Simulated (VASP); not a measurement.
# RbVS3 (Pm-3m) in VASP: a series of runs

RbVS3 is run at these levels: PBE; tasks: single point, relaxation of cell and atoms.

All numbers are computed with VASP 6.6.1; they aren't measurements. Logs are shortened: lines on timing, memory, paths and dates and some standing lists are left out, and cuts for length are marked.

### Step 1. The cell of the first run

Symmetry: Pm-3m, No. 221, cubic system. Conventional cell: a = 4.721 Å, b = 4.721 Å, c = 4.721 Å, α = 90.00°, β = 90.00°, γ = 90.00°. Rb (site symmetry m-3m) has 12 S at 3.34 Å and 8 V at 4.09 Å within 4.4 Å. Within 3.1 Å of V (site symmetry m-3m) lie 6 S at 2.36 Å. S (site symmetry 4/mmm) has 2 V at 2.36 Å within 3.1 Å.

The cell was generated, and may not be a known phase.

### Step 2. Single point, PBE

File INCAR:

```
PREC = Accurate ; ENCUT = 520
EDIFF = 1E-6 ; ISMEAR = 0
SIGMA = 0.1 ; LREAL = F
LASPH = T ; NELM = 100
ALGO = Normal ; ISIF = 2
LWAVE = F ; LCHARG = T
GGA = PE ; LELF = T
LVHAR = T ; NBANDS = 28
```

File KPOINTS:

```
regular mesh
0
Gamma
  8 8 8
```

File POSCAR:

```
RbVS3
1.0
    4.7212264899      0.0000000000      0.0000000000
    0.0000000000      4.7212264899      0.0000000000
    0.0000000000      0.0000000000      4.7212264899
Rb V S
1 1 3
Direct
    0.0000000000      0.0000000000      0.0000000000
    0.5000000000      0.5000000000      0.5000000000
    0.5000000000      0.5000000000      0.0000000000
    0.0000000000      0.5000000000      0.5000000000
    0.5000000000      0.0000000000      0.5000000000
```

Potentials or basis: VASP PAW PBE potentials, release 64 (Rb_sv, V_sv, S).

Started as:

```console
> cat potpaw_PBE.64/Rb_sv/POTCAR potpaw_PBE.64/V_sv/POTCAR potpaw_PBE.64/S/POTCAR > POTCAR
> mpirun -np 1 vasp_std > vasp.out
```

OUTCAR:

```text
PREC = Accurate
   ENCUT = 520
   EDIFF = 1E-6
   ISMEAR = 0
   LREAL = F
   LASPH = T
   NELM = 100
   ISIF = 2
   GGA = PE

 ion  position               nearest neighbor table
   1  0.000  0.000  0.000-   3 3.34   4 3.34   5 3.34   4 3.34   5 3.34   3 3.34   4 3.34   4 3.34
                             3 3.34   5 3.34   5 3.34   3 3.34   2 4.09   2 4.09   2 4.09   2 4.09
   2  0.500  0.500  0.500-   3 2.36   4 2.36   5 2.36   3 2.36   5 2.36   4 2.36   1 4.09   1 4.09
                             1 4.09   1 4.09   1 4.09   1 4.09   1 4.09   1 4.09
   3  0.500  0.500  0.000-   2 2.36   2 2.36   1 3.34   1 3.34   1 3.34   1 3.34
   4  0.000  0.500  0.500-   2 2.36   2 2.36   1 3.34   1 3.34   1 3.34   1 3.34
   5  0.500  0.000  0.500-   2 2.36   2 2.36   1 3.34   1 3.34   1 3.34   1 3.34

  LATTYP: Found a simple cubic cell.
 ALAT       =     4.7212264899

  Lattice vectors:

 A1 = (   4.7212264899,   0.0000000000,   0.0000000000)
 A2 = (   0.0000000000,   4.7212264899,   0.0000000000)
 A3 = (   0.0000000000,   0.0000000000,   4.7212264899)

Analysis of symmetry for initial positions (statically):
=====================================================================
 Subroutine PRICEL returns:
 Original cell was already a primitive cell.

 Routine SETGRP: Setting up the symmetry group for a
 simple cubic supercell.

 Subroutine GETGRP returns: Found 48 space group operations
 (whereof 48 operations were pure point group operations)
 out of a pool of 48 trial point group operations.

The static configuration has the point symmetry O_h .

Analysis of symmetry for dynamics (positions and initial velocities):
=====================================================================
 Subroutine PRICEL returns:
 Original cell was already a primitive cell.

 Routine SETGRP: Setting up the symmetry group for a
 simple cubic supercell.

 Subroutine GETGRP returns: Found 48 space group operations
 (whereof 48 operations were pure point group operations)
 out of a pool of 48 trial point group operations.

The dynamic configuration has the point symmetry O_h .

 Subroutine INISYM returns: Found 48 space group operations
 (whereof 48 operations are pure point group operations),
 and found     1 'primitive' translations

----------------------------------------------------------------------------------------

                                     Primitive cell

  volume of cell :     105.2360

  direct lattice vectors                    reciprocal lattice vectors
     4.721226490  0.000000000  0.000000000     0.211809368  0.000000000  0.000000000
     0.000000000  4.721226490  0.000000000     0.000000000  0.211809368  0.000000000
     0.000000000  0.000000000  4.721226490     0.000000000  0.000000000  0.211809368

  length of vectors
     4.721226490  4.721226490  4.721226490     0.211809368  0.211809368  0.211809368

  position of ions in fractional coordinates (direct lattice)
     0.000000000  0.000000000  0.000000000
     0.500000000  0.500000000  0.500000000
     0.500000000  0.500000000  0.000000000
     0.000000000  0.500000000  0.500000000
     0.500000000  0.000000000  0.500000000

  ion indices of the primitive-cell ions
   primitive index   ion index
                 1           1
                 2           2
                 3           3
                 4           4
                 5           5

----------------------------------------------------------------------------------------

 KPOINTS: regular mesh

Automatic generation of k-mesh.
 Grid dimensions read from file:
 generate k-points for:    8    8    8

 Generating k-lattice:

  Cartesian coordinates                     Fractional coordinates (reciprocal lattice)
     0.026476171  0.000000000  0.000000000     0.125000000  0.000000000  0.000000000
     0.000000000  0.026476171  0.000000000     0.000000000  0.125000000  0.000000000
     0.000000000  0.000000000  0.026476171     0.000000000  0.000000000  0.125000000

  Length of vectors
     0.026476171  0.026476171  0.026476171

  Shift w.r.t. Gamma in fractional coordinates (k-lattice)
     0.000000000  0.000000000  0.000000000

 Subroutine IBZKPT returns following result:
 ===========================================

 Found     35 irreducible k-points:

 Following reciprocal coordinates:
            Coordinates               Weight
  0.000000  0.000000  0.000000      1.000000
  0.125000  0.000000  0.000000      6.000000
  0.250000  0.000000  0.000000      6.000000
  0.375000  0.000000  0.000000      6.000000
  0.500000  0.000000  0.000000      3.000000
  0.125000  0.125000  0.000000     12.000000
[... 16 lines left out ...]
  0.375000  0.375000  0.125000     24.000000
  0.500000  0.375000  0.125000     24.000000
 [... further k-points ...]
   k-points           NKPTS =     35   k-points in BZ     NKDIM =     35   number of bands    NBANDS=     28
   number of dos      NEDOS =    301   number of ions     NIONS =      5
   total plane-waves  NPLWV =  46656
   dimension x,y,z NGX =    36 NGY =   36 NGZ =   36
   dimension x,y,z NGXF=    72 NGYF=   72 NGZF=   72
   ions per type =               1   1   3
   NGX,Y,Z   is equivalent  to a cutoff of  12.68, 12.68, 12.68 a.u.
   NGXF,Y,Z  is equivalent  to a cutoff of  25.35, 25.35, 25.35 a.u.
 SYSTEM =  unknown system
   PREC   = accura    normal or accurate (medium, high low for compatibility)
   ISTART =      0    job   : 0-new  1-cont  2-samecut
   ICHARG =      2    charge: 1-file 2-atom 10-const
   ISPIN  =      1    spin polarized calculation?
   LNONCOLLINEAR =      F non collinear calculations
   LSORBIT =      F    spin-orbit coupling
   LASPH  =      T    aspherical Exc in radial PAW
   ENCUT  =  520.0 eV  38.22 Ry    6.18 a.u.   8.78  8.78  8.78*2*pi/ulx,y,z
   NELM   =    100;   NELMIN=  2; NELMDL= -5     # of ELM steps
   EDIFF  = 0.1E-05   stopping-criterion for ELM
   LREAL  =      F    real-space projection
   EDIFFG = 0.1E-04   stopping-criterion for IOM
   NSW    =      0    number of steps for IOM
   IBRION =     -1    ionic relax: 0-MD 1-quasi-New 2-CG
   NFREE  =      0    steps in history (QN), initial steepest desc. (CG)
   ISIF   =      2    stress and relaxation
   ISYM   =      2    0-nonsym 1-usesym 2-fastsym
   POTIM  = 0.5000    time-step for ionic-motion
   TEBEG  =    0.0;   TEEND  =   0.0 temperature during run
   PSTRESS=    0.0 pullay stress
   NELECT =      40.0000    total number of electrons
   NUPDOWN=      -1.0000    fix difference up-down
   EMIN   =  10.00;   EMAX   =-10.00  energy-range for DOS
   EFERMI =   0.00;   METHOD = LEGACY
   ISMEAR =     0;   SIGMA  =   0.10  broadening in eV -4-tet -1-fermi 0-gaus
   EFERMI_NEDOS =   21; number of points for ismear=-14 and -15
   IALGO  =     38    algorithm
   IMIX   =      4    mixing-type and parameters
     AMIX     =   0.40;   BMIX     =  1.00
     AMIX_MAG =   1.60;   BMIX_MAG =  1.00
  volume/ion in A,a.u.               =      21.05       142.03
  Fermi-wavevector in a.u.,A,eV,Ry     =   1.185878  2.240984 19.133962  1.406307
  Thomas-Fermi vector in A             =   2.322062
   LORBIT       =      0    0 simple, 1 ext, 2 COOP (PROOUT), +10 PAW based schemes
   GGA     = PE    functional components
   LHFCALC =     F    Hartree Fock is set to
   AEXX    =    0.0000 exact exchange contribution
   IVDW    =     0    specifies the selected vdW correction
   LEPSILON=     F    determine dielectric tensor
   LRPA    =     F    only Hartree local field effects (RPA)
 non-spin polarized calculation
 Gauss-broadening in eV      SIGMA  =   0.10
  energy-cutoff  :      520.00
  volume of cell :      105.24
 maximum number of plane-waves:      2897
 NGX is ok and might be reduce to    36
   NGX = 17   NGY = 17   NGZ = 17

 number of electron      40.0000025 magnetization

 Free energy of the ion-electron system (eV)
  ---------------------------------------------------
  ext. energy  EPLUGINS =         0.00000000
  ---------------------------------------------------
  free energy    TOTEN  =       -25.73807598 eV

  energy without entropy =      -25.70927875  energy(sigma->0) =      -25.72367737

 E-fermi :   3.9628     XC(G=0):  -9.7927

 val. band max:        3.9556335552   @ k =   0.1250   0.1250   0.1250
 cond. band min:       3.9686228736   @ k =   0.1250   0.1250   0.1250
 fundamental gap:      0.0129893185
 Fermi energy:         3.9628237031

 k-point     1 :       0.0000    0.0000    0.0000
  band No.  band energies     occupation
      1     -61.2808      2.00000
      2     -35.0944      2.00000
      3     -35.0944      2.00000
      4     -35.0944      2.00000
      5     -21.5367      2.00000
      6      -9.3873      2.00000
[... 20 lines left out ...]
     27       8.9200      0.00000
     28       8.9200      0.00000

 k-point     2 :       0.1250    0.0000    0.0000
  band No.  band energies     occupation
      1     -61.2807      2.00000
      2     -35.0948      2.00000
      3     -35.0944      2.00000
      4     -35.0944      2.00000
      5     -21.5357      2.00000
      6      -9.3496      2.00000
[... 20 lines left out ...]
     27       9.1128      0.00000
     28       9.2165      0.00000

 k-point     3 :       0.2500    0.0000    0.0000
  band No.  band energies     occupation
      1     -61.2807      2.00000
      2     -35.0956      2.00000
      3     -35.0943      2.00000
      4     -35.0943      2.00000
      5     -21.5334      2.00000
      6      -9.2543      2.00000
[... 20 lines left out ...]
     27       9.6520      0.00000
     28       9.9849      0.00000

 k-point     4 :       0.3750    0.0000    0.0000
  band No.  band energies     occupation
      1     -61.2807      2.00000
      2     -35.0966      2.00000
      3     -35.0943      2.00000
      4     -35.0943      2.00000
      5     -21.5310      2.00000
      6      -9.1515      2.00000
[... 578 lines left out ...]
     27      11.3732      0.00000
     28      11.5261      0.00000

 k-point    23 :       0.3750    0.3750    0.1250
  band No.  band energies     occupation
      1     -61.2806      2.00000
      2     -35.0965      2.00000
      3     -35.0965      2.00000
      4     -35.0947      2.00000
      5     -21.5254      2.00000
      6      -8.6617      2.00000
[... 20 lines left out ...]
     27      11.2978      0.00000
     28      11.7943      0.00000

 k-point    24 :       0.5000    0.3750    0.1250
  band No.  band energies     occupation
      1     -61.2806      2.00000
      2     -35.0969      2.00000
      3     -35.0965      2.00000
      4     -35.0947      2.00000
      5     -21.5246      2.00000
      6      -8.5341      2.00000
[... 20 lines left out ...]
     27      11.4796      0.00000
     28      11.6512      0.00000

 [... further k-points ...]
[... 5 lines left out ...]
  --------------------------------------------------------------------------------------
  -------------------------------------------------------------------------------------
  Total        0.0205131      0.0205131      0.0205131     -0.0000000      0.0000000     -0.0000000
  in kB        0.3123032      0.3123032      0.3123032     -0.0000000      0.0000000     -0.0000000
  external PRESSURE =       0.3123032 kB  Pullay stress =       0.0000000 kB

 VOLUME and BASIS-vectors are now :
 -----------------------------------------------------------------------------
  energy-cutoff  :      520.00
  volume of cell :      105.24
      direct lattice vectors                 reciprocal lattice vectors
     4.721226490  0.000000000  0.000000000     0.211809368  0.000000000  0.000000000
     0.000000000  4.721226490  0.000000000     0.000000000  0.211809368  0.000000000
     0.000000000  0.000000000  4.721226490     0.000000000  0.000000000  0.211809368

 POSITION                                       TOTAL-FORCE (eV/Angst)
 -----------------------------------------------------------------------------------
      0.00000      0.00000      0.00000         0.000000      0.000000      0.000000
      2.36061      2.36061      2.36061         0.000000      0.000000      0.000000
      2.36061      2.36061      0.00000         0.000000      0.000000      0.000000
      0.00000      2.36061      2.36061         0.000000      0.000000      0.000000
      2.36061      0.00000      2.36061         0.000000      0.000000      0.000000
 -----------------------------------------------------------------------------------
    total drift:                                0.000000      0.000000      0.000000

  FREE ENERGIE OF THE ION-ELECTRON SYSTEM (eV)
  ---------------------------------------------------
  free  energy   TOTEN  =       -25.7380759799 eV

  energy  without entropy=      -25.7092787541  energy(sigma->0) =      -25.72367737
```

It took 42 s on 1 thread of Intel Xeon 6975P-C (Granite Rapids), shared host; peak memory 0.26 GiB.

What came out:

| Quantity | Value |
| --- | --- |
| Free energy | -25.7381 eV |
| Pressure | 0.0 GPa |
| Band gap on the k mesh | zero (bands 20 and 21 overlap by 0.97 eV) |

Caveat: the run has no spin polarisation. With open d or f shells a metallic result of PBE can be an artefact of self-interaction; +U or a hybrid may open a gap.

(Part 1 of 2 ends here.)

The gap in the log of VASP goes by the Fermi energy; the results here count the filled bands.